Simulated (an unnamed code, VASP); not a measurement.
Al3GaN4: VASP beside the unnamed code

```
Al Ga N
1.0
     3.35223    0.00000    0.00000
     0.00000    3.35223    0.00000
     0.00000    0.00000    9.48153
Al Ga N
3 1 4
Cartesian
  0.0000 0.0000 0.0000
  1.6761 1.6761 2.3704
  1.6761 1.6761 7.1111
  0.0000 0.0000 4.7408
  0.0000 0.0000 7.1111
  1.6761 1.6761 0.0000
  0.0000 0.0000 2.3704
  1.6761 1.6761 4.7408
```

Alike in both runs: task single point; functional PBE; k mesh 6 × 6 × 2; occupations gaussian, width 0.1 eV; no spin polarisation.

|  | VASP | unnamed code |
| --- | --- | --- |
| version | VASP 6.6.1 | unnamed code |
| potentials or method | VASP PAW PBE potentials, release 64 (Al, Ga_d, N), cutoff 520 eV | scalar-relativistic, plane waves, PAW |
| valence electrons in the cell | 42 | 42 |

The unnamed code gave:

- gap on the k mesh at the Fermi level (eV): none
- rms of the force components (eV/Å): 0.121

Task: Which values does VASP return?

Result: gap on the k mesh at the Fermi level (eV): none; rms of the force components (eV/Å): 0.123.

Atom by atom the forces differ by 0.003 eV/Å (rms over components). A gap of «none» marks a metal or a gap that the smearing closes.

How long it took:

- unnamed code: 6.6 s of wall time on 1 thread of an Intel Xeon at 2.5 GHz (Skylake/Cascade Lake), started by `dft run input.yaml --threads 1 --pin off --max-ram 2560MiB --backend cpu --events-out ev --progress --plain --runs-dir out`.

Each run was timed once on a host shared with other jobs, which can slow it. A run may also have computed things that aren't shown. The unnamed code was a development build. These times show the scale of the cost.
